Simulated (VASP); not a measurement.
# CoSn2 (I4/mcm) in VASP: notebook, part 2 of 2

VASP 6.6.1. Earlier steps stand in the parts before.

## 3. Single point, PBEsol

This run uses another cell than the first one, of 18.42 Å³/atom.

File INCAR:

```
SYSTEM = CoSn2
  PREC = Accurate
  ENCUT = 520
  EDIFF = 1E-6
  ISMEAR = 0
  SIGMA = 0.1
  LREAL = .False.
  LASPH = .True.
  NELM = 60
  ALGO = Fast
  ISIF = 2
  LWAVE = .False.
  LCHARG = .True.
  GGA = PS
  LELF = .True.
  LVHAR = .True.
  NBANDS = 46
```

File KPOINTS:

```
regular mesh
0
Gamma
  8 8 8
  0 0 0
```

File POSCAR:

```
CoSn2
1.0
   -3.1825000000      3.1825000000      2.7285000000
    3.1825000000     -3.1825000000      2.7285000000
    3.1825000000      3.1825000000     -2.7285000000
Co Sn
2 4
Direct
    0.2500000000      0.2500000000      0.0000000000
    0.7500000000      0.7500000000      0.0000000000
    0.6668201296      0.1668201296      0.8336402592
    0.1668201296      0.3331798704      0.5000000000
    0.3331798704      0.8331798704      0.1663597408
    0.8331798704      0.6668201296      0.5000000000
```

Potentials or basis: VASP PAW PBE potentials, release 64 (Co, Sn_d).

Launch:

```sh
> cat potpaw_PBE.64/Co/POTCAR potpaw_PBE.64/Sn_d/POTCAR > POTCAR
> mpirun -np 1 vasp_std > vasp.out
```

OUTCAR:

```text
SYSTEM = CoSn2
   PREC = Accurate
   ENCUT = 520
   EDIFF = 1E-6
   ISMEAR = 0
   LREAL = .False.
   LASPH = .True.
   NELM = 60
   ISIF = 2
   GGA = PS

 ion  position               nearest neighbor table
   1  0.250  0.250  0.000-   2 2.73   2 2.73   5 2.74   3 2.74   6 2.74   4 2.74   6 2.74   4 2.74
                             3 2.74   5 2.74
   2  0.750  0.750  0.000-   1 2.73   1 2.73   5 2.74   3 2.74   6 2.74   6 2.74   4 2.74   4 2.74
                             5 2.74   3 2.74
   3  0.667  0.167  0.834-   1 2.74   2 2.74   1 2.74   2 2.74   5 3.00   5 3.11   5 3.11   4 3.35
                             6 3.35   6 3.35   4 3.35   4 3.46   6 3.46   6 3.46   4 3.46
   4  0.167  0.333  0.500-   2 2.74   1 2.74   1 2.74   2 2.74   6 3.00   6 3.11   6 3.11   5 3.35
                             3 3.35   5 3.35   3 3.35   3 3.46   5 3.46   5 3.46   3 3.46
   5  0.333  0.833  0.166-   1 2.74   2 2.74   1 2.74   2 2.74   3 3.00   3 3.11   3 3.11   6 3.35
                             4 3.35   6 3.35   4 3.35   6 3.46   4 3.46   4 3.46   6 3.46
   6  0.833  0.667  0.500-   1 2.74   2 2.74   2 2.74   1 2.74   4 3.00   4 3.11   4 3.11   5 3.35
                             3 3.35   5 3.35   3 3.35   3 3.46   5 3.46   3 3.46   5 3.46

  LATTYP: Found a body centered tetragonal cell.
 ALAT       =     6.3650000000
 C/A-ratio  =     0.8573448547

  Lattice vectors:

 A1 = (  -3.1825000000,   3.1825000000,   2.7285000000)
 A2 = (   3.1825000000,  -3.1825000000,   2.7285000000)
 A3 = (   3.1825000000,   3.1825000000,  -2.7285000000)

Analysis of symmetry for initial positions (statically):
=====================================================================
 Subroutine PRICEL returns:
 Original cell was already a primitive cell.

 Routine SETGRP: Setting up the symmetry group for a
 body centered tetragonal supercell.

 Subroutine GETGRP returns: Found 16 space group operations
 (whereof  8 operations were pure point group operations)
 out of a pool of 16 trial point group operations.

The static configuration has the point symmetry C_4h.
 The point group associated with its full space group is D_4h.

Analysis of symmetry for dynamics (positions and initial velocities):
=====================================================================
 Subroutine PRICEL returns:
 Original cell was already a primitive cell.

 Routine SETGRP: Setting up the symmetry group for a
 body centered tetragonal supercell.

 Subroutine GETGRP returns: Found 16 space group operations
 (whereof  8 operations were pure point group operations)
 out of a pool of 16 trial point group operations.

The dynamic configuration has the point symmetry C_4h.
 The point group associated with its full space group is D_4h.

 Subroutine INISYM returns: Found 16 space group operations
 (whereof  8 operations are pure point group operations),
 and found     1 'primitive' translations

----------------------------------------------------------------------------------------

                                     Primitive cell

  volume of cell :     110.5403

  direct lattice vectors                    reciprocal lattice vectors
    -3.182500000  3.182500000  2.728500000     0.000000000  0.157109191  0.183250870
     3.182500000 -3.182500000  2.728500000     0.157109191  0.000000000  0.183250870
     3.182500000  3.182500000 -2.728500000     0.157109191  0.157109191  0.000000000

  length of vectors
     5.263204798  5.263204798  5.263204798     0.241379741  0.241379741  0.222185949

  position of ions in fractional coordinates (direct lattice)
[... 45 lines left out ...]
  0.125000  0.000000  0.000000      8.000000
  0.250000  0.000000  0.000000      8.000000
  0.375000 -0.000000  0.000000      8.000000
  0.500000  0.000000  0.000000      4.000000
  0.125000  0.125000  0.000000      8.000000
[... 16 lines left out ...]
  0.250000  0.125000  0.125000     16.000000
  0.375000  0.125000  0.125000      8.000000
 [... further k-points ...]
   k-points           NKPTS =     59   k-points in BZ     NKDIM =     59   number of bands    NBANDS=     46
   number of dos      NEDOS =    301   number of ions     NIONS =      6
   total plane-waves  NPLWV =  64000
   dimension x,y,z NGX =    40 NGY =   40 NGZ =   40
   dimension x,y,z NGXF=    80 NGYF=   80 NGZF=   80
   ions per type =               2   4
   NGX,Y,Z   is equivalent  to a cutoff of  12.63, 12.63, 12.63 a.u.
   NGXF,Y,Z  is equivalent  to a cutoff of  25.27, 25.27, 25.27 a.u.
 SYSTEM =  CoSn2
   PREC   = accura    normal or accurate (medium, high low for compatibility)
   ISTART =      0    job   : 0-new  1-cont  2-samecut
   ICHARG =      2    charge: 1-file 2-atom 10-const
   ISPIN  =      1    spin polarized calculation?
   LNONCOLLINEAR =      F non collinear calculations
   LSORBIT =      F    spin-orbit coupling
   LASPH  =      T    aspherical Exc in radial PAW
   ENCUT  =  520.0 eV  38.22 Ry    6.18 a.u.   9.79  9.79  9.79*2*pi/ulx,y,z
   NELM   =     60;   NELMIN=  2; NELMDL= -5     # of ELM steps
   EDIFF  = 0.1E-05   stopping-criterion for ELM
   LREAL  =      F    real-space projection
   EDIFFG = 0.1E-04   stopping-criterion for IOM
   NSW    =      0    number of steps for IOM
   IBRION =     -1    ionic relax: 0-MD 1-quasi-New 2-CG
   NFREE  =      0    steps in history (QN), initial steepest desc. (CG)
   ISIF   =      2    stress and relaxation
   ISYM   =      2    0-nonsym 1-usesym 2-fastsym
   POTIM  = 0.5000    time-step for ionic-motion
   TEBEG  =    0.0;   TEEND  =   0.0 temperature during run
   PSTRESS=    0.0 pullay stress
   NELECT =      74.0000    total number of electrons
   NUPDOWN=      -1.0000    fix difference up-down
   EMIN   =  10.00;   EMAX   =-10.00  energy-range for DOS
   EFERMI =   0.00;   METHOD = LEGACY
   ISMEAR =     0;   SIGMA  =   0.10  broadening in eV -4-tet -1-fermi 0-gaus
   EFERMI_NEDOS =   21; number of points for ismear=-14 and -15
   IALGO  =     68    algorithm
   IMIX   =      4    mixing-type and parameters
     AMIX     =   0.40;   BMIX     =  1.00
     AMIX_MAG =   1.60;   BMIX_MAG =  1.00
  volume/ion in A,a.u.               =      18.42       124.33
  Fermi-wavevector in a.u.,A,eV,Ry     =   1.432117  2.706309 27.904990  2.050959
  Thomas-Fermi vector in A             =   2.551779
   LORBIT       =      0    0 simple, 1 ext, 2 COOP (PROOUT), +10 PAW based schemes
   GGA     = PS    functional components
   LHFCALC =     F    Hartree Fock is set to
   AEXX    =    0.0000 exact exchange contribution
   IVDW    =     0    specifies the selected vdW correction
   LEPSILON=     F    determine dielectric tensor
   LRPA    =     F    only Hartree local field effects (RPA)
 non-spin polarized calculation
 RMM-DIIS sequential band-by-band and
 Gauss-broadening in eV      SIGMA  =   0.10
  energy-cutoff  :      520.00
  volume of cell :      110.54
 maximum number of plane-waves:      3023
   NGX = 19   NGY = 19   NGZ = 19

 number of electron      74.0000011 magnetization

 Free energy of the ion-electron system (eV)
  ---------------------------------------------------
  ext. energy  EPLUGINS =         0.00000000
  ---------------------------------------------------
  free energy    TOTEN  =       -33.24434662 eV

  energy without entropy =      -33.22767444  energy(sigma->0) =      -33.23601053

 E-fermi :  10.3141     XC(G=0): -11.9037

 val. band max:       10.3121940307   @ k =  -0.2500  -0.2500   0.1250
 cond. band min:      10.3199165514   @ k =   0.2500   0.1250   0.1250
 fundamental gap:      0.0077225208
 Fermi energy:        10.3140701429

 k-point     1 :       0.0000    0.0000    0.0000
  band No.  band energies     occupation
      1     -11.1451      2.00000
      2     -11.1124      2.00000
      3     -11.0962      2.00000
      4     -11.0924      2.00000
      5     -11.0898      2.00000
      6     -11.0898      2.00000
[... 1165 lines left out ...]
     45      14.4867      0.00000
     46      14.4867      0.00000

 [... further k-points ...]
[... 5 lines left out ...]
  --------------------------------------------------------------------------------------
  -------------------------------------------------------------------------------------
  Total       -2.9748148     -2.9748148     -2.6082096      0.0000000      0.0000000      0.0000000
  in kB      -43.1171200    -43.1171200    -37.8035255      0.0000000      0.0000000      0.0000000
  external PRESSURE =     -41.3459219 kB  Pullay stress =       0.0000000 kB

 VOLUME and BASIS-vectors are now :
 -----------------------------------------------------------------------------
  energy-cutoff  :      520.00
  volume of cell :      110.54
      direct lattice vectors                 reciprocal lattice vectors
    -3.182500000  3.182500000  2.728500000     0.000000000  0.157109191  0.183250870
     3.182500000 -3.182500000  2.728500000     0.157109191  0.000000000  0.183250870
     3.182500000  3.182500000 -2.728500000     0.157109191  0.157109191  0.000000000

 POSITION                                       TOTAL-FORCE (eV/Angst)
 -----------------------------------------------------------------------------------
      0.00000      0.00000      1.36425        -0.000000      0.000000     -0.000000
      0.00000      0.00000      4.09275         0.000000     -0.000000     -0.000000
      1.06181      4.24431     -0.00000        -0.001858     -0.001858     -0.000000
      2.12069      1.06181      0.00000         0.001858     -0.001858      0.000000
      2.12069     -1.06181      2.72850         0.001858      0.001858      0.000000
      1.06181      2.12069      2.72850        -0.001858      0.001858     -0.000000
 -----------------------------------------------------------------------------------
    total drift:                                0.000000     -0.000000      0.000000

  FREE ENERGIE OF THE ION-ELECTRON SYSTEM (eV)
  ---------------------------------------------------
  free  energy   TOTEN  =       -33.2443466205 eV

  energy  without entropy=      -33.2276744433  energy(sigma->0) =      -33.23601053
```

Run time: 11 min. Hardware: 1 thread of Intel Xeon 8259CL, shared host; peak memory 0.4 GiB.

What came out:

```
Free energy            : -33.2443 eV
Pressure               : -4.1 GPa
Band gap on the k mesh : zero (bands 37 and 38 overlap by 1.49 eV)
```

Forces in eV/Å, atoms in the order of the input:
```
Co   0.000  0.000  0.000
Co   0.000  0.000  0.000
Sn  -0.002 -0.002  0.000
Sn   0.002 -0.002  0.000
Sn   0.002  0.002  0.000
Sn  -0.002  0.002  0.000
```

Levels at points of the mesh, in eV from the Fermi level:
```
           k point  band 33  band 34  band 35  band 36  band 37  band 38  band 39  band 40  band 41  band 42
(0.00, 0.00, 0.00)    -1.84    -1.26    -1.08    -1.02    -0.55    -0.55     0.38     0.42     0.42     0.69
(0.50, 0.00, 0.00)    -0.97    -0.97    -0.68    -0.68     0.21     0.21     1.85     1.85     3.20     3.20
(0.50, 0.50, 0.00)    -1.33    -1.07    -1.02    -0.66    -0.55     0.70     0.78     1.26     2.81     3.62
(0.50, 0.50, 0.50)    -0.82    -0.65    -0.65     0.13     0.27     1.64     2.57     2.69     2.69     2.83
```

Caveat: the cell stands under tension; the PAW data sets were made with another functional, which shifts forces and pressure a little; spin-orbit coupling is left out, which moves the levels of the heavy elements; the run has no spin polarisation. Spin polarisation is off, so any magnetic state and its effect on volume and gap are missing.

## 4. Single point, PBEsol (18.80 Å³/atom)

This run uses another cell than the first one, of 18.80 Å³/atom.

File INCAR:

```
SYSTEM = CoSn2
PREC     = Accurate       ! precision mode
ENCUT    = 520            ! plane-wave cutoff, eV
EDIFF    = 1E-6           ! SCF threshold, eV
ISMEAR   = 0              ! smearing method
SIGMA    = 0.1            ! smearing width, eV
LREAL    = .False.        ! projectors in reciprocal space
LASPH    = .True.         ! aspherical terms in the spheres
NELM     = 100            ! most SCF steps
ALGO     = Fast           ! electronic algorithm
ISIF     = 2              ! what is computed and relaxed
LWAVE    = .False.        ! write WAVECAR
LCHARG   = .False.        ! write CHGCAR
GGA      = PS             ! functional
NBANDS   = 46             ! bands
```

KPOINTS is that of step 3.

File POSCAR:

```
CoSn2
1.0
   -3.1989809931      3.1989809931      2.7557916352
    3.1989809931     -3.1989809931      2.7557916352
    3.1989809931      3.1989809931     -2.7557916352
Co Sn
2 4
Direct
    0.2500000000      0.2500000000      0.0000000000
    0.7500000000      0.7500000000      0.0000000000
    0.6671446524      0.1671446524      0.8342893049
    0.1671446524      0.3328553476      0.5000000000
    0.3328553476      0.8328553476      0.1657106951
    0.8328553476      0.6671446524      0.5000000000
```

Launch:

```sh
> cat potpaw_PBE.64/Co/POTCAR potpaw_PBE.64/Sn_d/POTCAR > POTCAR
> mpirun -np 1 vasp_std > vasp.out
```

It took 10 min on 1 thread of Intel Xeon 8259CL, shared host; peak memory 0.4 GiB.

It converged, with:

| Quantity | Value |
| --- | --- |
| Free energy | -33.1743 eV |
| Pressure | -6.0 GPa |
| Largest force | 0.005 eV/Å |
| Band gap on the k mesh | zero (bands 37 and 38 overlap by 1.43 eV) |

Forces in eV/Å, atoms in the order of the input:
```
Co   0.000  0.000  0.000
Co   0.000  0.000  0.000
Sn   0.003  0.003  0.000
Sn  -0.003  0.003  0.000
Sn  -0.003 -0.003  0.000
Sn   0.003 -0.003  0.000
```

Levels at points of the mesh, in eV from the Fermi level:
```csv
k point,band 34,band 35,band 36,band 37,band 38,band 39,band 40,band 41
"(0.00, 0.00, 0.00)",-1.20,-1.04,-1.00,-0.54,-0.54,0.38,0.38,0.38
"(0.50, 0.00, 0.00)",-0.94,-0.66,-0.66,0.21,0.21,1.76,1.76,3.16
"(0.50, 0.50, 0.00)",-1.03,-0.99,-0.65,-0.54,0.67,0.77,1.20,2.72
"(0.50, 0.50, 0.50)",-0.64,-0.64,0.04,0.25,1.61,2.53,2.69,2.69
```

Caveat: the cell stands under tension; the PAW data sets were made with another functional, which shifts forces and pressure a little; spin-orbit coupling is left out, which moves the levels of the heavy elements; the run has no spin polarisation. Spin polarisation is off, so any magnetic state and its effect on volume and gap are missing.

## 5. Single point, PBEsol (19.51 Å³/atom)

This run uses another cell than the first one, of 19.51 Å³/atom.

File INCAR:

```
  PREC = Accurate
  ENCUT = 520
  EDIFF = 1E-6
  ISMEAR = 0
  SIGMA = 0.1
  LREAL = False
  LASPH = True
  NELM = 100
  ALGO = Fast
  ISIF = 2
  LWAVE = False
  LCHARG = False
  GGA = PS
  NBANDS = 46
```

File KPOINTS:

```
Automatic mesh
0
Gamma
  8 8 8
```

File POSCAR:

```
CoSn2
1.0
   -3.2361334912      3.2361334912      2.7944970841
    3.2361334912     -3.2361334912      2.7944970841
    3.2361334912      3.2361334912     -2.7944970841
Co Sn
2 4
Direct
    0.2500000000      0.2500000000      0.0000000000
    0.7500000000      0.7500000000      0.0000000000
    0.6679443382      0.1679443382      0.8358886764
    0.1679443382      0.3320556618      0.5000000000
    0.3320556618      0.8320556618      0.1641113236
    0.8320556618      0.6679443382      0.5000000000
```

Launch:

```sh
> cat potpaw_PBE.64/Co/POTCAR potpaw_PBE.64/Sn_d/POTCAR > POTCAR
> mpirun -np 1 vasp_std > vasp.out
```

Wall time 11 min (1 thread of Intel Xeon 8259CL, shared host); peak memory 0.41 GiB.

The run converged. Its results:

- Free energy: -32.9783 eV
- Pressure: -8.8 GPa
- Largest force: 0.004 eV/Å
- Band gap on the k mesh: zero (bands 37 and 38 overlap by 1.31 eV)

Forces in eV/Å, atoms in the order of the input:
```
Co   0.000  0.000  0.000
Co   0.000  0.000  0.000
Sn   0.003  0.003  0.000
Sn  -0.003  0.003  0.000
Sn  -0.003 -0.003  0.000
Sn   0.003 -0.003  0.000
```

Levels at points of the mesh, in eV from the Fermi level:
```csv
k point,band 35,band 36,band 37,band 38,band 39,band 40
"(0.00, 0.00, 0.00)",-0.98,-0.96,-0.52,-0.52,0.32,0.32
"(0.50, 0.00, 0.00)",-0.62,-0.62,0.21,0.21,1.64,1.64
"(0.50, 0.50, 0.00)",-0.93,-0.62,-0.52,0.63,0.73,1.07
"(0.50, 0.50, 0.50)",-0.61,-0.09,0.24,1.60,2.44,2.60
```

Caveat: the cell stands under tension; the PAW data sets were made with another functional, which shifts forces and pressure a little; spin-orbit coupling is left out, which moves the levels of the heavy elements; the run has no spin polarisation. Spin polarisation is off, so any magnetic state and its effect on volume and gap are missing.

## 6. The runs side by side

```csv
cell,smearing,gap on the mesh (eV),pressure (GPa)
"a = 5.196 Å, angles 105.6, 105.6, 117.4°, 6 atoms, atomic positions A",gaussian 0.15 eV,none,0.0
"a = 5.263 Å, angles 105.6, 105.6, 117.5°, 6 atoms, atomic positions A",gaussian 0.1 eV,none,-4.1
"a = 5.297 Å, angles 105.7, 105.7, 117.3°, 6 atoms, atomic positions A",gaussian 0.1 eV,none,-6.0
"a = 5.362 Å, angles 105.8, 105.8, 117.2°, 6 atoms, atomic positions B",gaussian 0.1 eV,none,-8.8
```

Alike in all rows: task single point; level PBEsol; potentials or basis VASP PAW PBE potentials, release 64 (Co, Sn_d); no spin polarisation; k mesh 8 × 8 × 8; cutoff (eV) 520.

Caveats: the PAW data sets were made with another functional, which shifts forces and pressure a little; spin-orbit coupling is left out, which moves the levels of the heavy elements; the run has no spin polarisation; the cell stands under tension (at least some runs).

Absolute energies hang on the potentials; compare differences alone.
